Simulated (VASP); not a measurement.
Runs of VASP 6.6.1 on Sb. The structure is that of space group Fm-3m (No. 225), or close to it. The cells are those of the table. 

```csv
task,cell,cutoff (eV),gap on the mesh (eV),pressure (GPa)
single point,"a = 3.276, b = 3.276, c = 3.292 Å, angles 59.8, 59.8, 60.3°, 1 atom",500,none,3.4
single point,"a = 3.293, b = 3.293, c = 3.325 Å, angles 59.7, 59.7, 60.7°, 1 atom",500,none,1.9
electric field gradients,"a = 3.293, b = 3.293, c = 3.260 Å, angles 60.3, 60.3, 59.3°, 1 atom",400,none,3.4
single point,"a = 3.244, b = 3.244, c = 3.260 Å, angles 59.8, 59.8, 60.3°, 1 atom",500,none,(a)
```

Alike in all rows: level PBEsol; potentials or basis VASP PAW PBE potentials, release 64 (Sb); no spin polarisation; k mesh 14 × 14 × 14; smearing fermi-dirac 0.03 eV.

**Question.** Estimate the missing entries.

**Answer.** (a) 6.1.

Caveats: the PAW data sets were made with another functional, which shifts forces and pressure a little; spin-orbit coupling is left out, which moves the levels of the heavy elements; an odd number of electrons without spin polarisation forces a metal; a magnetic or distorted state may lie lower; the cell stands under pressure (at least some runs).

A k mesh can miss the band edges, and the runs leave out spin-orbit coupling on Sb.

A gap of «none» marks levels without a gap at the run's occupations.

Run times: 4 timed runs behind this took 16 to 34 s of wall time each, on one MPI rank of Intel Xeon (Emerald Rapids) or Intel Xeon 8481C. Launch command: `mpirun -np 1 vasp_std > vasp.out`. The hosts were shared with other jobs, which can slow a run.
